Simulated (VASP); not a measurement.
# Si3Ge (an interface model) in VASP: a series of runs, part 2 of 2

VASP 6.6.1. Earlier steps stand in the parts before.

## Step 3: Single point, PBEsol

This run uses another cell than the first one, of 21.79 Å³/atom, 1.010 times its volume.

INCAR

```
PREC     = Accurate       # precision mode
ENCUT    = 410            # plane-wave cutoff, eV
EDIFF    = 1E-6           # SCF threshold, eV
ISMEAR   = -1             # smearing method
SIGMA    = 0.05           # smearing width, eV
LREAL    = False          # projectors in reciprocal space
LASPH    = True           # aspherical terms in the spheres
NELM     = 120            # most SCF steps
ALGO     = Normal         # electronic algorithm
ISIF     = 2              # what is computed and relaxed
LWAVE    = False          # write WAVECAR
LCHARG   = False          # write CHGCAR
GGA      = PS             # functional
NBANDS   = 66             # bands
GGA_COMPAT= False
```

KPOINTS

```
Automatic mesh
0
Gamma
  6 4 2
```

POSCAR

```
Si3Ge
1.0
    2.8377960000     -2.8377960000      0.0000000000
    0.0000000000      0.0000000000      5.6755920000
  -10.8217712969    -10.8217712969      0.0000000000
Si Ge
12 4
Direct
    0.0000000000      0.9958590000      0.4895360000
    0.0000000000      0.9941200000      0.9989020000
    0.0000000000      0.2533910000      0.3666410000
    0.0000000000      0.9966130000      0.2435030000
    0.0000000000      0.2558890000      0.6112190000
    0.0000000000      0.2541310000      0.1205980000
    0.5000000000      0.4966090000      0.3666410000
    0.5000000000      0.7533870000      0.2435030000
    0.5000000000      0.4941110000      0.6112190000
    0.5000000000      0.4958690000      0.1205980000
    0.5000000000      0.7541410000      0.4895360000
    0.5000000000      0.7558800000      0.9989020000
    0.0000000000      0.2467710000      0.8717250000
    0.0000000000      0.0032260000      0.7383870000
    0.5000000000      0.5032290000      0.8717250000
    0.5000000000      0.7467740000      0.7383870000
```

Potentials or basis: VASP PAW PBE potentials, release 64 (Si, Ge_d).

Command:

```
$ cat potpaw_PBE.64/Si/POTCAR potpaw_PBE.64/Ge_d/POTCAR > POTCAR
$ mpirun -np 1 vasp_std > vasp.out
```

OUTCAR:

```text
PREC = Accurate
   ENCUT = 410
   EDIFF = 1E-6
   ISMEAR = -1
   LREAL = False
   LASPH = True
   NELM = 120
   ISIF = 2
   GGA = PS

 ion  position               nearest neighbor table
   1  0.000  0.996  0.490-   5 2.38   3 2.38  11 2.43  11 2.43
   2  0.000  0.994  0.999-   6 2.38  13 2.42  12 2.42  12 2.42
   3  0.000  0.253  0.367-   1 2.38   4 2.38   7 2.44   7 2.44
   4  0.000  0.997  0.244-   6 2.38   3 2.38   8 2.44   8 2.44
   5  0.000  0.256  0.611-   1 2.38  14 2.42   9 2.42   9 2.42
   6  0.000  0.254  0.121-   2 2.38   4 2.38  10 2.43  10 2.43
[... 8 lines left out ...]
  15  0.500  0.503  0.872-  12 2.42  16 2.46  13 2.48  13 2.48
  16  0.500  0.747  0.738-   9 2.42  15 2.46  14 2.48  14 2.48

  LATTYP: Found a simple orthorhombic cell.
 ALAT       =     4.0132495904
 B/A-ratio  =     1.4142135624
 C/A-ratio  =     3.8134422971

  Lattice vectors:

 A1 = (   2.8377960000,  -2.8377960000,   0.0000000000)
 A2 = (   0.0000000000,   0.0000000000,   5.6755920000)
 A3 = ( -10.8217712969, -10.8217712969,   0.0000000000)

[... 206 lines left out ...]
 cond. band min:       5.4157972102   @ k =   0.0000   0.0000   0.0000
 fundamental gap:      0.1200766537
 Fermi energy:         5.3432360498

 k-point     1 :       0.0000    0.0000    0.0000
  band No.  band energies     occupation
      1     -19.3205      2.00000
      2     -19.3152      2.00000
      3     -19.3008      2.00000
      4     -19.2580      2.00000
      5     -19.2448      2.00000
      6     -19.2304      2.00000
[... 1597 lines left out ...]
     63       8.2923      0.00000
     64       8.2924      0.00000
 [bands above 64 left out]

------------------------ aborting loop because EDIFF is reached ----------------------------------------

  FORCE on cell =-STRESS in cart. coord.  units (eV):
  Direction    XX          YY          ZZ          XY          YZ          ZX
  --------------------------------------------------------------------------------------
  -------------------------------------------------------------------------------------
  Total       -7.2240675     -7.2240675    -12.7028641      7.0232322      0.0000000      0.0000000
  in kB      -33.2025691    -33.2025691    -58.3836909     32.2795089      0.0000000      0.0000000
  external PRESSURE =     -41.5962764 kB  Pullay stress =       0.0000000 kB

 VOLUME and BASIS-vectors are now :
 -----------------------------------------------------------------------------
  energy-cutoff  :      410.00
  volume of cell :      348.59
      direct lattice vectors                 reciprocal lattice vectors
     2.837796000 -2.837796000  0.000000000     0.176193074 -0.176193074  0.000000000
     0.000000000  0.000000000  5.675592000     0.000000000  0.000000000  0.176193074
   -10.821771297-10.821771297  0.000000000    -0.046203157 -0.046203157  0.000000000

 POSITION                                       TOTAL-FORCE (eV/Angst)
 -----------------------------------------------------------------------------------
     -5.29765     -5.29765      5.65209         0.001206      0.001206     -0.017024
    -10.80989    -10.80989      5.64222         0.004317      0.004317     -0.007607
     -3.96771     -3.96771      1.43814         0.000449      0.000449      0.019168
     -2.63513     -2.63513      5.65637         0.000256      0.000256     -0.019233
     -6.61447     -6.61447      1.45232        -0.004279     -0.004279      0.007432
     -1.30508     -1.30508      1.44234        -0.000865     -0.000865      0.017202
[... 8 lines left out ...]
     -8.01471    -10.85251      2.85612         0.000977      0.000977     -0.004584
     -6.57176     -9.40955      4.23838        -0.002062     -0.002062      0.004961
 -----------------------------------------------------------------------------------
    total drift:                               -0.001722     -0.001722     -0.000000

  FREE ENERGIE OF THE ION-ELECTRON SYSTEM (eV)
  ---------------------------------------------------
  free  energy   TOTEN  =       -88.1047674060 eV

  energy  without entropy=      -88.1001732701  energy(sigma->0) =      -88.10247034
```

OSZICAR:

```text
N       E                     dE             d eps       ncg     rms          rms(c)
DAV:   1     0.897922555355E+03    0.89792E+03   -0.38401E+04  4116   0.221E+03
DAV:   2     0.891319419126E+02   -0.80879E+03   -0.77128E+03  3176   0.695E+02
DAV:   3    -0.774309796264E+02   -0.16656E+03   -0.16058E+03  3686   0.175E+02
DAV:   4    -0.891760875334E+02   -0.11745E+02   -0.11632E+02  3856   0.560E+01
DAV:   5    -0.895407833550E+02   -0.36470E+00   -0.36357E+00  3920   0.100E+01    0.121E+01
DAV:   6    -0.885574782892E+02    0.98331E+00   -0.58770E-01  3836   0.321E+00    0.710E+00
DAV:   7    -0.880974119012E+02    0.46007E+00   -0.96705E-01  3652   0.324E+00    0.508E-01
DAV:   8    -0.881029670893E+02   -0.55552E-02   -0.80761E-02  3958   0.181E+00    0.355E-01
DAV:   9    -0.881040171027E+02   -0.10500E-02   -0.49257E-03  4140   0.288E-01    0.200E-01
DAV:  10    -0.881047018737E+02   -0.68477E-03   -0.10511E-03  3640   0.228E-01    0.658E-02
DAV:  11    -0.881047607647E+02   -0.58891E-04   -0.20472E-04  3836   0.157E-01    0.241E-02
DAV:  12    -0.881047666288E+02   -0.58641E-05   -0.25622E-05  4048   0.299E-02    0.819E-03
DAV:  13    -0.881047674060E+02   -0.77717E-06   -0.33866E-06  3276   0.864E-03
   1 F= -.88104767E+02 E0= -.88102470E+02  d E =-.459414E-02
```

stdout:

```text
POSCAR found type information on POSCAR SiGe
 POSCAR found :  2 types and      16 ions
 scaLAPACK will be used
 -----------------------------------------------------------------------------
|                                                                             |
|                                                                             |
|     You enforced a specific xc type in the INCAR file but a different       |
|     I HOPE YOU KNOW WHAT YOU ARE DOING!                                     |
|                                                                             |
 -----------------------------------------------------------------------------

 LDA part: xc-table for (Slater+PW92), standard interpolation
 POSCAR, INCAR and KPOINTS ok, starting setup
 FFT: planning ... GRIDC
 FFT: planning ... GRID_SOFT
 FFT: planning ... GRID
 WAVECAR not read
 entering main loop
```

Run time: 7.5 min. Hardware: 1 thread of Intel Xeon 6975P-C, shared host; peak memory 0.5 GiB.

Results:

```
Free energy            : -88.1048 eV
Pressure               : -4.2 GPa
Largest force          : 0.019 eV/Å
Band gap on the k mesh : 0.12 eV, direct
```

Forces in eV/Å, atoms in the order of the input:
```
Si   0.001  0.001 -0.017
Si   0.004  0.004 -0.008
Si   0.000  0.000  0.019
Si   0.000  0.000 -0.019
Si  -0.004 -0.004  0.007
Si  -0.001 -0.001  0.017
Si   0.000  0.000 -0.019
Si   0.000  0.000  0.019
Si  -0.004 -0.004 -0.007
Si  -0.001 -0.001 -0.017
Si   0.001  0.001  0.017
Si   0.004  0.004  0.008
Ge   0.001  0.001  0.005
Ge  -0.002 -0.002 -0.005
Ge   0.001  0.001 -0.005
Ge  -0.002 -0.002  0.005
```

Levels at points of the mesh, in eV from the valence-band top:
```tsv
k point	band 50	band 51	band 52	band 53	band 54	band 55
(0.00, 0.00, 0.00)	-0.41	-0.18	0.00	0.12	0.54	0.89
(0.50, 0.00, 0.00)	-2.90	-1.25	-1.25	0.33	0.33	0.35
(0.00, 0.50, 0.00)	-1.60	-1.40	-1.39	0.41	0.41	0.86
(0.50, 0.50, 0.00)	-1.53	-1.15	-1.15	0.83	0.83	2.20
(0.00, 0.00, 0.50)	-0.72	-0.63	-0.17	0.15	0.42	1.17
(0.50, 0.00, 0.50)	-2.03	-1.99	-1.99	0.50	0.50	0.60
(0.00, 0.50, 0.50)	-1.79	-1.43	-1.43	0.82	0.82	1.03
(0.50, 0.50, 0.50)	-1.81	-1.64	-1.64	1.50	1.50	1.53
```

Caveat: the PAW data sets were made with another functional, which shifts forces and pressure a little.
